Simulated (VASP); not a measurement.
# AcTe (Fm-3m) in VASP: notebook

AcTe is run at these levels: PBEsol; tasks: single point.

Program: VASP 6.6.1. These are calculated values, not measurements. Logs are shortened: lines on timing, memory, paths and dates and some standing lists are left out, and cuts for length are marked.

## (1) The cell of the first run

Symmetry: Fm-3m, No. 225, cubic system. The conventional cell has a = 6.596 Å, b = 6.596 Å, c = 6.596 Å, α = 90.00°, β = 90.00°, γ = 90.00°. Within 4.3 Å of Ac (site symmetry m-3m) lie 6 Te at 3.30 Å. Within 4.3 Å of Te (site symmetry m-3m) lie 6 Ac at 3.30 Å.

## (2) Single point, PBEsol (35.88 Å³/atom)

File INCAR:

```
PREC = Accurate
ENCUT = 500
EDIFF = 1E-6
ISMEAR = 0
SIGMA = 0.05
LREAL = False
LASPH = True
NELM = 200
ALGO = Normal
ISIF = 2
LWAVE = False
LCHARG = False
GGA = PS
NBANDS = 16
GGA_COMPAT = False
LMAXMIX = 6
```

File KPOINTS:

```
regular mesh
0
Gamma
  6 6 6
```

File POSCAR:

```
AcTe
1.0
    0.0000000000      3.2981493231      3.2981493231
    3.2981493231      0.0000000000      3.2981493231
    3.2981493231      3.2981493231      0.0000000000
Ac Te
1 1
Direct
    0.5000000000      0.5000000000      0.5000000000
    0.0000000000      0.0000000000      0.0000000000
```

Potentials or basis: VASP PAW PBE potentials, release 64 (Ac, Te).

Launch:

```
> cat potpaw_PBE.64/Ac/POTCAR potpaw_PBE.64/Te/POTCAR > POTCAR
> mpirun -np 1 vasp_std > vasp.out
```

OUTCAR:

```text
PREC = Accurate
   ENCUT = 500
   EDIFF = 1E-6
   ISMEAR = 0
   LREAL = False
   LASPH = True
   NELM = 200
   ISIF = 2
   GGA = PS

 ion  position               nearest neighbor table
   1  0.500  0.500  0.500-   2 3.30   2 3.30   2 3.30   2 3.30   2 3.30   2 3.30
   2  0.000  0.000  0.000-   1 3.30   1 3.30   1 3.30   1 3.30   1 3.30   1 3.30

  LATTYP: Found a face centered cubic cell.
 ALAT       =     6.5962986462

  Lattice vectors:

 A1 = (   0.0000000000,   3.2981493231,   3.2981493231)
 A2 = (   3.2981493231,   0.0000000000,   3.2981493231)
 A3 = (   3.2981493231,   3.2981493231,   0.0000000000)

Analysis of symmetry for initial positions (statically):
=====================================================================
 Subroutine PRICEL returns:
 Original cell was already a primitive cell.

 Routine SETGRP: Setting up the symmetry group for a
 face centered cubic supercell.

 Subroutine GETGRP returns: Found 48 space group operations
 (whereof 48 operations were pure point group operations)
 out of a pool of 48 trial point group operations.

The static configuration has the point symmetry O_h .

Analysis of symmetry for dynamics (positions and initial velocities):
=====================================================================
 Subroutine PRICEL returns:
 Original cell was already a primitive cell.

 Routine SETGRP: Setting up the symmetry group for a
 face centered cubic supercell.

 Subroutine GETGRP returns: Found 48 space group operations
 (whereof 48 operations were pure point group operations)
 out of a pool of 48 trial point group operations.

The dynamic configuration has the point symmetry O_h .

 Subroutine INISYM returns: Found 48 space group operations
 (whereof 48 operations are pure point group operations),
 and found     1 'primitive' translations

----------------------------------------------------------------------------------------

                                     Primitive cell

  volume of cell :      71.7531

  direct lattice vectors                    reciprocal lattice vectors
     0.000000000  3.298149323  3.298149323    -0.151600171  0.151600171  0.151600171
     3.298149323  0.000000000  3.298149323     0.151600171 -0.151600171  0.151600171
     3.298149323  3.298149323  0.000000000     0.151600171  0.151600171 -0.151600171

  length of vectors
     4.664287503  4.664287503  4.664287503     0.262579198  0.262579198  0.262579198

  position of ions in fractional coordinates (direct lattice)
     0.500000000  0.500000000  0.500000000
     0.000000000  0.000000000  0.000000000

  ion indices of the primitive-cell ions
   primitive index   ion index
                 1           1
                 2           2

----------------------------------------------------------------------------------------

 KPOINTS: regular mesh

Automatic generation of k-mesh.
 Grid dimensions read from file:
 generate k-points for:    6    6    6

 Generating k-lattice:

  Cartesian coordinates                     Fractional coordinates (reciprocal lattice)
    -0.025266695  0.025266695  0.025266695     0.166666667  0.000000000  0.000000000
     0.025266695 -0.025266695  0.025266695     0.000000000  0.166666667  0.000000000
     0.025266695  0.025266695 -0.025266695     0.000000000  0.000000000  0.166666667

  Length of vectors
     0.043763200  0.043763200  0.043763200

  Shift w.r.t. Gamma in fractional coordinates (k-lattice)
     0.000000000  0.000000000  0.000000000

 Subroutine IBZKPT returns following result:
 ===========================================

 Found     16 irreducible k-points:

 Following reciprocal coordinates:
            Coordinates               Weight
  0.000000  0.000000  0.000000      1.000000
  0.166667  0.000000  0.000000      8.000000
  0.333333  0.000000  0.000000      8.000000
  0.500000  0.000000  0.000000      4.000000
  0.166667  0.166667  0.000000      6.000000
  0.333333  0.166667  0.000000     24.000000
[... 8 lines left out ...]
 -0.333333  0.333333  0.166667     24.000000
 -0.333333  0.500000  0.166667     12.000000
   k-points           NKPTS =     16   k-points in BZ     NKDIM =     16   number of bands    NBANDS=     16
   number of dos      NEDOS =    301   number of ions     NIONS =      2
   total plane-waves  NPLWV =  46656
   dimension x,y,z NGX =    36 NGY =   36 NGZ =   36
   dimension x,y,z NGXF=    72 NGYF=   72 NGZF=   72
   ions per type =               1   1
   NGX,Y,Z   is equivalent  to a cutoff of  12.83, 12.83, 12.83 a.u.
   NGXF,Y,Z  is equivalent  to a cutoff of  25.66, 25.66, 25.66 a.u.
 SYSTEM =  unknown system
   PREC   = accura    normal or accurate (medium, high low for compatibility)
   ISTART =      0    job   : 0-new  1-cont  2-samecut
   ICHARG =      2    charge: 1-file 2-atom 10-const
   ISPIN  =      1    spin polarized calculation?
   LNONCOLLINEAR =      F non collinear calculations
   LSORBIT =      F    spin-orbit coupling
   LASPH  =      T    aspherical Exc in radial PAW
   ENCUT  =  500.0 eV  36.75 Ry    6.06 a.u.   8.50  8.50  8.50*2*pi/ulx,y,z
   NELM   =    200;   NELMIN=  2; NELMDL= -5     # of ELM steps
   EDIFF  = 0.1E-05   stopping-criterion for ELM
   LREAL  =      F    real-space projection
   EDIFFG = 0.1E-04   stopping-criterion for IOM
   NSW    =      0    number of steps for IOM
   IBRION =     -1    ionic relax: 0-MD 1-quasi-New 2-CG
   NFREE  =      0    steps in history (QN), initial steepest desc. (CG)
   ISIF   =      2    stress and relaxation
   ISYM   =      2    0-nonsym 1-usesym 2-fastsym
   POTIM  = 0.5000    time-step for ionic-motion
   TEBEG  =    0.0;   TEEND  =   0.0 temperature during run
   PSTRESS=    0.0 pullay stress
   NELECT =      17.0000    total number of electrons
   NUPDOWN=      -1.0000    fix difference up-down
   EMIN   =  10.00;   EMAX   =-10.00  energy-range for DOS
[... 5 lines left out ...]
     AMIX     =   0.40;   BMIX     =  1.00
     AMIX_MAG =   1.60;   BMIX_MAG =  1.00
  volume/ion in A,a.u.               =      35.88       242.11
  Fermi-wavevector in a.u.,A,eV,Ry     =   1.013003  1.914299 13.961966  1.026176
  Thomas-Fermi vector in A             =   2.146146
   LORBIT       =      0    0 simple, 1 ext, 2 COOP (PROOUT), +10 PAW based schemes
   GGA     = PS    functional components
   LHFCALC =     F    Hartree Fock is set to
   AEXX    =    0.0000 exact exchange contribution
   IVDW    =     0    specifies the selected vdW correction
   LEPSILON=     F    determine dielectric tensor
   LRPA    =     F    only Hartree local field effects (RPA)
 non-spin polarized calculation
 Gauss-broadening in eV      SIGMA  =   0.05
  energy-cutoff  :      500.00
  volume of cell :       71.75
 maximum number of plane-waves:      1853
 NGX is ok and might be reduce to    36
   NGX = 17   NGY = 17   NGZ = 17

 number of electron      17.0000000 magnetization

 Free energy of the ion-electron system (eV)
  ---------------------------------------------------
  ext. energy  EPLUGINS =         0.00000000
  ---------------------------------------------------
  free energy    TOTEN  =       -11.06474216 eV

  energy without entropy =      -11.06379708  energy(sigma->0) =      -11.06426962

 E-fermi :   7.5877     XC(G=0):  -9.7165

 val. band max:        7.5578198628   @ k =   0.1667   0.0000   0.0000
 cond. band min:       7.7827217566   @ k =  -0.3333   0.3333   0.0000
 fundamental gap:      0.2249018939
 Fermi energy:         7.5876612578

 k-point     1 :       0.0000    0.0000    0.0000
  band No.  band energies     occupation
      1     -28.5119      2.00000
      2      -8.2012      2.00000
      3      -8.2012      2.00000
      4      -8.2012      2.00000
      5      -4.9662      2.00000
      6       4.9462      2.00000
[... 8 lines left out ...]
     15      10.0523      0.00000
     16      12.4876      0.00000

 k-point     2 :       0.1667    0.0000    0.0000
  band No.  band energies     occupation
      1     -28.5084      2.00000
      2      -8.4129      2.00000
      3      -8.2060      2.00000
      4      -8.2060      2.00000
      5      -4.6144      2.00000
      6       3.8797      2.00000
[... 8 lines left out ...]
     15      10.7987      0.00000
     16      12.3548      0.00000

 k-point     3 :       0.3333    0.0000    0.0000
  band No.  band energies     occupation
      1     -28.5015      2.00000
      2      -8.7569      2.00000
      3      -8.2156      2.00000
      4      -8.2156      2.00000
      5      -3.9512      2.00000
      6       2.5408      2.00000
[... 8 lines left out ...]
     15      11.7111      0.00000
     16      11.7304      0.00000

 k-point     4 :       0.5000    0.0000    0.0000
  band No.  band energies     occupation
      1     -28.4980      2.00000
      2      -8.9032      2.00000
      3      -8.2204      2.00000
      4      -8.2204      2.00000
      5      -3.6170      2.00000
      6       1.9908      2.00000
[... 8 lines left out ...]
     15      11.8653      0.00000
     16      11.8653      0.00000
[... 172 lines left out ...]
 k-point    14 :       0.5000    0.3333    0.1667
  band No.  band energies     occupation
      1     -28.4967      2.00000
      2      -8.6642      2.00000
      3      -8.3749      2.00000
      4      -8.2790      2.00000
      5      -4.1212      2.00000
      6       2.8794      2.00000
[... 8 lines left out ...]
     15      11.8778      0.00000
     16      12.0580      0.00000

 k-point    15 :      -0.3333    0.3333    0.1667
  band No.  band energies     occupation
      1     -28.4944      2.00000
      2      -8.6673      2.00000
      3      -8.4166      2.00000
      4      -8.3198      2.00000
      5      -4.0797      2.00000
      6       2.9169      2.00000
[... 8 lines left out ...]
     15      12.0976      0.00000
     16      12.1417      0.00000

 k-point    16 :      -0.3333    0.5000    0.1667
  band No.  band energies     occupation
      1     -28.4932      2.00000
      2      -8.5373      2.00000
      3      -8.4360      2.00000
      4      -8.4194      2.00000
      5      -4.3258      2.00000
      6       3.5499      2.00000
[... 8 lines left out ...]
     15      11.5514      0.00000
     16      11.9998      0.00000

------------------------ aborting loop because EDIFF is reached ----------------------------------------

  FORCE on cell =-STRESS in cart. coord.  units (eV):
  Direction    XX          YY          ZZ          XY          YZ          ZX
  --------------------------------------------------------------------------------------
  -------------------------------------------------------------------------------------
  Total        0.0566673      0.0566673      0.0566673     -0.0000000     -0.0000000      0.0000000
  in kB        1.2653246      1.2653246      1.2653246     -0.0000000     -0.0000000      0.0000000
  external PRESSURE =       1.2653246 kB  Pullay stress =       0.0000000 kB

 VOLUME and BASIS-vectors are now :
 -----------------------------------------------------------------------------
  energy-cutoff  :      500.00
  volume of cell :       71.75
      direct lattice vectors                 reciprocal lattice vectors
     0.000000000  3.298149323  3.298149323    -0.151600171  0.151600171  0.151600171
     3.298149323  0.000000000  3.298149323     0.151600171 -0.151600171  0.151600171
     3.298149323  3.298149323  0.000000000     0.151600171  0.151600171 -0.151600171

 POSITION                                       TOTAL-FORCE (eV/Angst)
 -----------------------------------------------------------------------------------
      3.29815      3.29815      3.29815         0.000000     -0.000000     -0.000000
      0.00000      0.00000      0.00000         0.000000      0.000000      0.000000
 -----------------------------------------------------------------------------------
    total drift:                                0.000000      0.000000      0.000000

  FREE ENERGIE OF THE ION-ELECTRON SYSTEM (eV)
  ---------------------------------------------------
  free  energy   TOTEN  =       -11.0647421633 eV

  energy  without entropy=      -11.0637970802  energy(sigma->0) =      -11.06426962
```

Wall time 12 s (1 thread of Intel Xeon 6975P-C (Granite Rapids), shared host); peak memory 0.21 GiB.

What came out:

- Free energy: -11.0647 eV
- Pressure: 0.1 GPa
- Band gap on the k mesh: zero (an odd number of electrons rules out a gap without spin polarisation)

Levels at points of the mesh, in eV from the Fermi level:
| k point | band 5 | band 6 | band 7 | band 8 | band 9 | band 10 | band 11 | band 12 | band 13 | band 14 |
| --- | --- | --- | --- | --- | --- | --- | --- | --- | --- | --- |
| (0.00, 0.00, 0.00) | -12.55 | -2.64 | -2.64 | -2.64 | -0.04 | -0.04 | -0.04 | 0.43 | 0.82 | 0.82 |
| (0.50, 0.00, 0.00) | -11.20 | -5.60 | -4.11 | -4.11 | 1.27 | 2.40 | 2.53 | 2.53 | 2.96 | 2.96 |
| (0.50, 0.50, 0.00) | -12.20 | -3.54 | -2.88 | -2.88 | -1.76 | 1.83 | 2.01 | 3.50 | 3.74 | 3.75 |

Caveat: the PAW data sets were made with another functional, which shifts forces and pressure a little; spin-orbit coupling is left out, which moves the levels of the heavy elements; an odd number of electrons without spin polarisation forces a metal; a magnetic or distorted state may lie lower.

[end of part 1 of 3]

The gap in the log of VASP goes by the Fermi energy; the results here count the filled bands.